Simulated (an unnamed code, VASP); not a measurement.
# NaF: VASP beside the unnamed code

```
CELL_PARAMETERS angstrom
3.86806 0.00000 0.00000
-1.93403 3.34984 0.00000
0.00000 0.00000 4.55138
ATOMIC_POSITIONS crystal
Na 0.33333 0.66667 0.93750
Na 0.66667 0.33333 0.43750
F 0.33333 0.66667 0.43750
F 0.66667 0.33333 0.93750
```

Alike in both runs: task single point; functional PBE; k mesh 12 × 12 × 6; no spin polarisation.

```csv
,VASP,unnamed code
version,VASP 6.6.1,unnamed code
potentials or method,"VASP PAW PBE potentials, release 64 (Na_pv, F)","plane waves, PAW"
plane-wave cutoff (eV),520,420
occupations,"gaussian, width 0.01 eV",fixed
valence electrons in the cell,28,32
```

|  | VASP | unnamed code | unnamed code less VASP |
| --- | --- | --- | --- |
| gap on the k mesh at the Fermi level (eV) | 5.68 | 5.69 | +0.016 |
| pressure (GPa) | 2.5 | 2.5 | +0.03 |
| traceless stress, the component that is largest in VASP (GPa) | 0.43 | 0.43 | +0.003 |

VASP's potentials hold 28 valence electrons a cell and the unnamed code's 32, so a difference there can come from the potentials and not from the codes.

Cost of the runs:

- unnamed code: 2.1 s of wall time on 2 threads of an Arm Neoverse V2, started by `dft run input.yaml --threads 2 --pin off --max-ram 2764MiB --backend cpu --events-out ev --progress --plain --runs-dir out`.

Each run was timed once on a host shared with other jobs, which can slow it. A run may also have computed things that aren't shown. The unnamed code was a development build.
